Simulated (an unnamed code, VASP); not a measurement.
## One calculation of NbW2, two programs

```
Nb W
1.0
     6.61065    0.00000    0.00000
     0.00000    6.61065    0.00000
     0.00000    0.00000    2.89006
Nb W
2 4
Direct
  0.00000 0.00000 0.00000
  0.50000 0.50000 0.50000
  0.26591 0.26591 0.00000
  0.23409 0.76591 0.50000
  0.73409 0.73409 0.00000
  0.76591 0.23409 0.50000
```

Alike in both runs: functional PBE; k mesh 6 × 6 × 14; occupations gaussian, width 0.1 eV; no spin polarisation.

The unnamed code relaxed the structure, and its values are those at the end. VASP's run is a single point on that final structure, the one shown.

```csv
,VASP,unnamed code
version,VASP 6.6.1,unnamed code
potentials or method,"VASP PAW PBE potentials, release 64 (Nb_sv, W_sv)","scalar-relativistic, plane waves, PAW"
plane-wave cutoff (eV),520,420
valence electrons in the cell,82,82
```

VASP gave:

```
gap on the k mesh at the Fermi level (eV) : none
pressure (GPa)                            : 0.3
rms of the force components (eV/Å)        : 0.010
```

Question: Estimate the unnamed code's values.

Answer: gap on the k mesh at the Fermi level (eV): none; pressure (GPa): 0.0; rms of the force components (eV/Å): 0.000.

A gap of «none» marks a metal or a gap that the smearing closes.

Neither program's run includes spin-orbit coupling.

Cost of the runs:

- unnamed code: 90 s of wall time on 1 thread of an Intel Xeon 6975P-C (Granite Rapids), started by `dft run input.yaml --threads 1 --pin off --max-ram 2560MiB --backend cpu --events-out ev --progress --plain --runs-dir out`.

Each run was timed once on a shared host, so it is rough. The unnamed code's time covers its whole relaxation, of 6 steps. The unnamed code was a development build. These times show the scale of the cost.
